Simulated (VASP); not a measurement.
# CoPdO2 (R-3m) in VASP: settings compared

Aim: see how the results for CoPdO2 move with the level of theory and the settings. Levels: PBE, PBEsol. Tasks: single point.

All numbers are computed with VASP 6.6.1; they aren't measurements. Logs are shortened: lines on timing, memory, paths and dates and some standing lists are left out, and cuts for length are marked.

## (1) The cell of the first run

The structure is trigonal, space group R-3m (No. 166). Conventional cell: a = 2.863 Å, b = 2.863 Å, c = 17.873 Å, α = 90.00°, β = 90.00°, γ = 120.00°. Pd (site symmetry -3m) has 2 O at 2.01 Å within 2.7 Å. Co (site symmetry -3m) has 6 O at 1.92 Å within 2.5 Å. O (site symmetry 3m) has 3 Co at 1.92 Å and 1 Pd at 2.01 Å within 2.5 Å.

## (2) Single point, PBE

File INCAR:

```
SYSTEM = CoPdO2
ALGO = Normal
EDIFF = 1E-6
ENCUT = 520
GGA = PE
ISIF = 2
ISMEAR = -1
LASPH = .TRUE.
LCHARG = .TRUE.
LELF = .TRUE.
LREAL = .FALSE.
LVHAR = .TRUE.
LWAVE = .FALSE.
NBANDS = 24
NELM = 100
PREC = Accurate
SIGMA = 0.05
```

File KPOINTS:

```
k-points
0
G
  11 11 11
  0 0 0
```

File POSCAR:

```
CoPdO2
1.0
    1.4316899074      0.8265865534      5.9577715763
   -1.4316899074      0.8265865534      5.9577715763
    0.0000000000     -1.6531731068      5.9577715763
Pd Co O
1 1 2
Direct
    0.0000000000      0.0000000000      0.0000000000
    0.5000000000      0.5000000000      0.5000000000
    0.1124760000      0.1124760000      0.1124760000
    0.8875240000      0.8875240000      0.8875240000
```

Potentials or basis: VASP PAW PBE potentials, release 64 (Pd, Co, O).

On the command line:

```sh
> cat potpaw_PBE.64/Pd/POTCAR potpaw_PBE.64/Co/POTCAR potpaw_PBE.64/O/POTCAR > POTCAR
> mpirun -np 1 vasp_std > vasp.out
```

OUTCAR:

```text
SYSTEM = CoPdO2
   EDIFF = 1E-6
   ENCUT = 520
   GGA = PE
   ISIF = 2
   ISMEAR = -1
   LASPH = .TRUE.
   LREAL = .FALSE.
   NELM = 100
   PREC = Accurate

 ion  position               nearest neighbor table
   1  0.000  0.000  0.000-   3 2.01   4 2.01
   2  0.500  0.500  0.500-   3 1.92   4 1.92   3 1.92   3 1.92   4 1.92   4 1.92
   3  0.112  0.112  0.112-   2 1.92   2 1.92   2 1.92   1 2.01
   4  0.888  0.888  0.888-   2 1.92   2 1.92   2 1.92   1 2.01

  LATTYP: Found a trigonal (rhomboedric) cell.
 ALAT       =     6.1828814865
 COS(alpha) =     0.8927626487

  Lattice vectors:

 A1 = (   1.4316899074,   0.8265865534,   5.9577715763)
 A2 = (  -1.4316899074,   0.8265865534,   5.9577715763)
 A3 = (   0.0000000000,  -1.6531731068,   5.9577715763)

Analysis of symmetry for initial positions (statically):
=====================================================================
 Subroutine PRICEL returns:
 Original cell was already a primitive cell.

 Routine SETGRP: Setting up the symmetry group for a
 trigonal (rhombohedral) supercell.

 Subroutine GETGRP returns: Found 12 space group operations
 (whereof 12 operations were pure point group operations)
 out of a pool of 12 trial point group operations.

The static configuration has the point symmetry D_3d.

Analysis of symmetry for dynamics (positions and initial velocities):
=====================================================================
 Subroutine PRICEL returns:
 Original cell was already a primitive cell.

 Routine SETGRP: Setting up the symmetry group for a
 trigonal (rhombohedral) supercell.

 Subroutine GETGRP returns: Found 12 space group operations
 (whereof 12 operations were pure point group operations)
 out of a pool of 12 trial point group operations.

The dynamic configuration has the point symmetry D_3d.

 Subroutine INISYM returns: Found 12 space group operations
 (whereof 12 operations are pure point group operations),
 and found     1 'primitive' translations

----------------------------------------------------------------------------------------

                                     Primitive cell

  volume of cell :      42.3031

  direct lattice vectors                    reciprocal lattice vectors
     1.431689907  0.826586553  5.957771576     0.349237637  0.201632444  0.055949331
    -1.431689907  0.826586553  5.957771576    -0.349237637  0.201632444  0.055949331
     0.000000000 -1.653173107  5.957771576     0.000000000 -0.403264887  0.055949331

  length of vectors
     6.182881487  6.182881487  6.182881487     0.407127618  0.407127618  0.407127618

  position of ions in fractional coordinates (direct lattice)
     0.000000000  0.000000000  0.000000000
     0.500000000  0.500000000  0.500000000
     0.112476000  0.112476000  0.112476000
     0.887524000  0.887524000  0.887524000

  ion indices of the primitive-cell ions
   primitive index   ion index
                 1           1
                 2           2
                 3           3
                 4           4

----------------------------------------------------------------------------------------

 KPOINTS: k-points

Automatic generation of k-mesh.
 Grid dimensions read from file:
 generate k-points for:   11   11   11

 Generating k-lattice:

  Cartesian coordinates                     Fractional coordinates (reciprocal lattice)
     0.031748876  0.018330222  0.005086303     0.090909091  0.000000000  0.000000000
    -0.031748876  0.018330222  0.005086303     0.000000000  0.090909091  0.000000000
     0.000000000 -0.036660444  0.005086303     0.000000000  0.000000000  0.090909091

  Length of vectors
     0.037011602  0.037011602  0.037011602

  Shift w.r.t. Gamma in fractional coordinates (k-lattice)
     0.000000000  0.000000000  0.000000000

 Subroutine IBZKPT returns following result:
 ===========================================

 Found    146 irreducible k-points:

 Following reciprocal coordinates:
            Coordinates               Weight
  0.000000  0.000000  0.000000      1.000000
  0.090909  0.000000 -0.000000      6.000000
  0.181818  0.000000 -0.000000      6.000000
  0.272727 -0.000000  0.000000      6.000000
  0.363636 -0.000000 -0.000000      6.000000
  0.454545 -0.000000 -0.000000      6.000000
[... 16 lines left out ...]
 -0.272727  0.181818  0.000000     12.000000
 -0.181818  0.181818  0.000000      6.000000
 [... further k-points ...]
   k-points           NKPTS =    146   k-points in BZ     NKDIM =    146   number of bands    NBANDS=     24
   number of dos      NEDOS =    301   number of ions     NIONS =      4
   total plane-waves  NPLWV = 110592
   dimension x,y,z NGX =    48 NGY =   48 NGZ =   48
   dimension x,y,z NGXF=    96 NGYF=   96 NGZF=   96
   ions per type =               1   1   2
   NGX,Y,Z   is equivalent  to a cutoff of  12.91, 12.91, 12.91 a.u.
   NGXF,Y,Z  is equivalent  to a cutoff of  25.81, 25.81, 25.81 a.u.
 SYSTEM =  CoPdO2
   PREC   = accura    normal or accurate (medium, high low for compatibility)
   ISTART =      0    job   : 0-new  1-cont  2-samecut
   ICHARG =      2    charge: 1-file 2-atom 10-const
   ISPIN  =      1    spin polarized calculation?
   LNONCOLLINEAR =      F non collinear calculations
   LSORBIT =      F    spin-orbit coupling
   LASPH  =      T    aspherical Exc in radial PAW
   ENCUT  =  520.0 eV  38.22 Ry    6.18 a.u.  11.50 11.50 11.50*2*pi/ulx,y,z
   NELM   =    100;   NELMIN=  2; NELMDL= -5     # of ELM steps
   EDIFF  = 0.1E-05   stopping-criterion for ELM
   LREAL  =      F    real-space projection
   EDIFFG = 0.1E-04   stopping-criterion for IOM
   NSW    =      0    number of steps for IOM
   IBRION =     -1    ionic relax: 0-MD 1-quasi-New 2-CG
   NFREE  =      0    steps in history (QN), initial steepest desc. (CG)
   ISIF   =      2    stress and relaxation
   ISYM   =      2    0-nonsym 1-usesym 2-fastsym
   POTIM  = 0.5000    time-step for ionic-motion
   TEBEG  =    0.0;   TEEND  =   0.0 temperature during run
   PSTRESS=    0.0 pullay stress
   NELECT =      31.0000    total number of electrons
   NUPDOWN=      -1.0000    fix difference up-down
   EMIN   =  10.00;   EMAX   =-10.00  energy-range for DOS
   EFERMI =   0.00;   METHOD = LEGACY
   ISMEAR =    -1;   SIGMA  =   0.05  broadening in eV -4-tet -1-fermi 0-gaus
   EFERMI_NEDOS =   21; number of points for ismear=-14 and -15
   IALGO  =     38    algorithm
   IMIX   =      4    mixing-type and parameters
     AMIX     =   0.40;   BMIX     =  1.00
     AMIX_MAG =   1.60;   BMIX_MAG =  1.00
  volume/ion in A,a.u.               =      10.58        71.37
  Fermi-wavevector in a.u.,A,eV,Ry     =   1.475949  2.789139 29.639266  2.178425
  Thomas-Fermi vector in A             =   2.590535
   LORBIT       =      0    0 simple, 1 ext, 2 COOP (PROOUT), +10 PAW based schemes
   GGA     = PE    functional components
   LHFCALC =     F    Hartree Fock is set to
   AEXX    =    0.0000 exact exchange contribution
   IVDW    =     0    specifies the selected vdW correction
   LEPSILON=     F    determine dielectric tensor
   LRPA    =     F    only Hartree local field effects (RPA)
 non-spin polarized calculation
  energy-cutoff  :      520.00
  volume of cell :       42.30
 maximum number of plane-waves:      1168
 NGX is ok and might be reduce to    48
   NGX = 23   NGY = 23   NGZ = 23

 number of electron      30.9999999 magnetization

 Free energy of the ion-electron system (eV)
  ---------------------------------------------------
  ext. energy  EPLUGINS =         0.00000000
  ---------------------------------------------------
  free energy    TOTEN  =       -25.61297969 eV

  energy without entropy =      -25.61044992  energy(sigma->0) =      -25.61171480

 E-fermi :   7.3328     XC(G=0): -12.3101

 val. band max:        7.1920274865   @ k =  -0.1818   0.1818   0.0000
 cond. band min:       7.5439876225   @ k =   0.4545   0.4545  -0.0000
 fundamental gap:      0.3519601360
 Fermi energy:         7.3328175142

 k-point     1 :       0.0000    0.0000    0.0000
  band No.  band energies     occupation
      1     -13.3086      2.00000
      2     -11.4949      2.00000
      3      -0.8861      2.00000
      4       1.5286      2.00000
      5       1.5286      2.00000
      6       2.5669      2.00000
[... 16 lines left out ...]
     23      24.7438      0.00000
     24      25.1480      0.00000

 k-point     2 :       0.0909    0.0000   -0.0000
  band No.  band energies     occupation
      1     -13.2177      2.00000
      2     -11.4889      2.00000
      3      -0.7831      2.00000
      4       1.3066      2.00000
      5       1.5764      2.00000
      6       2.7198      2.00000
[... 16 lines left out ...]
     23      24.1805      0.00000
     24      24.4034      0.00000

 k-point     3 :       0.1818    0.0000   -0.0000
  band No.  band energies     occupation
      1     -12.9631      2.00000
      2     -11.4763      2.00000
      3      -0.5037      2.00000
      4       0.8967      2.00000
      5       1.7059      2.00000
      6       2.7334      2.00000
[... 16 lines left out ...]
     23      22.5559      0.00000
     24      22.9367      0.00000
[... 514 lines left out ...]
 k-point    23 :      -0.2727    0.1818    0.0000
  band No.  band energies     occupation
      1     -12.1024      2.00000
      2     -11.4630      2.00000
      3       0.1188      2.00000
      4       0.4848      2.00000
      5       1.3260      2.00000
      6       1.8181      2.00000
[... 16 lines left out ...]
     23      20.3327      0.00000
     24      20.8729      0.00000

 k-point    24 :      -0.1818    0.1818    0.0000
  band No.  band energies     occupation
      1     -12.4295      2.00000
      2     -11.4485      2.00000
      3      -0.0574      2.00000
      4       0.5596      2.00000
      5       1.5430      2.00000
      6       1.9995      2.00000
[... 16 lines left out ...]
     23      20.9197      0.00000
     24      21.7929      0.00000

 [... further k-points ...]

------------------------ aborting loop because EDIFF is reached ----------------------------------------

  FORCE on cell =-STRESS in cart. coord.  units (eV):
  Direction    XX          YY          ZZ          XY          YZ          ZX
  --------------------------------------------------------------------------------------
  -------------------------------------------------------------------------------------
  Total       -0.2492569     -0.2492569     -0.3622933      0.0000000     -0.0000000      0.0000000
  in kB       -9.4402906     -9.4402906    -13.7214010      0.0000000     -0.0000000      0.0000000
  external PRESSURE =     -10.8673274 kB  Pullay stress =       0.0000000 kB

 VOLUME and BASIS-vectors are now :
 -----------------------------------------------------------------------------
  energy-cutoff  :      520.00
  volume of cell :       42.30
      direct lattice vectors                 reciprocal lattice vectors
     1.431689907  0.826586553  5.957771576     0.349237637  0.201632444  0.055949331
    -1.431689907  0.826586553  5.957771576    -0.349237637  0.201632444  0.055949331
     0.000000000 -1.653173107  5.957771576     0.000000000 -0.403264887  0.055949331

 POSITION                                       TOTAL-FORCE (eV/Angst)
 -----------------------------------------------------------------------------------
      0.00000      0.00000      0.00000         0.000000     -0.000000      0.000000
      0.00000      0.00000      8.93666        -0.000000      0.000000     -0.000000
      0.00000      0.00000      2.01032         0.000000     -0.000000      0.095363
      0.00000      0.00000     15.86300         0.000000     -0.000000     -0.095363
 -----------------------------------------------------------------------------------
    total drift:                                0.000000      0.000000     -0.000000

  FREE ENERGIE OF THE ION-ELECTRON SYSTEM (eV)
  ---------------------------------------------------
  free  energy   TOTEN  =       -25.6129796884 eV

  energy  without entropy=      -25.6104499198  energy(sigma->0) =      -25.61171480
```

Wall time 14 min (1 thread of AMD EPYC 7R13 (Zen 3), shared host); peak memory 0.39 GiB.

What came out:

```
Free energy   : -25.6130 eV
Pressure      : -1.1 GPa
Largest force : 0.095 eV/Å
```

Forces on the atoms (eV/Å):
```
Pd   0.000  0.000  0.000
Co   0.000  0.000  0.000
O    0.000  0.000  0.095
O    0.000  0.000 -0.095
```

Caveat: an odd number of electrons without spin polarisation forces a metal; a magnetic or distorted state may lie lower; the run has no spin polarisation; semilocal functionals often make such compounds metallic where correlation or magnetic order opens a gap, which also shifts bond lengths. Spin polarisation is off, so any magnetic state and its effect on volume and gap are missing.

(Continued in part 2 of 2.)
